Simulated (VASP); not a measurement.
System: SbP, a slab with vacuum.

```xyz
4
Lattice="4.7330 0.0000 0.0000 0.0000 3.8016 0.0000 0.0000 0.0000 29.4362" Properties=species:S:1:pos:R:3 pbc="T T T"
P     0.1977    0.0000   10.5789
P     4.5353    0.0000    8.4211
Sb    1.9061    1.9008   10.8767
Sb    2.8269    1.9008    8.1233
```

Base run:

```yaml
Program: VASP 6.6.1
Functional: PBE
Potentials_or_basis: VASP PAW PBE potentials, release 64 (P, Sb)
Cutoff: 400 eV
k_mesh: 6 × 6 × 1
Occupations: gaussian, width 0.01 eV
Spin: no spin polarisation
```

Its results: band gap on the k mesh 0.68 eV (least direct gap 1.00 eV); largest force 0.310 eV/Å.

**Question.** The run is repeated on the same cell with these changes: functional from PBE to PBEsol; k mesh from 6 × 6 × 1 to 4 × 4 × 1. What comes out?

**Answer.** Band gap on the k mesh 0.92 eV (least direct gap 0.98 eV); largest force 0.284 eV/Å.

Several settings changed at once.

Caveats: spin-orbit coupling is left out, which moves the levels of the heavy elements; semilocal functionals underestimate gaps, and a narrow one can read as zero (at least some runs); the PAW data sets were made with another functional, which shifts forces and pressure a little (at least some runs).

A k mesh can miss the band edges.

Wall times with 4 atoms in the input: PBEsol single point, 2.6 min; PBE single point, 3.7 min. They ran on one MPI rank of Intel Xeon (Emerald Rapids). Launch command: `mpirun -np 1 vasp_std > vasp.out`. Each time covers all that its run computed. The hosts were shared with other jobs.
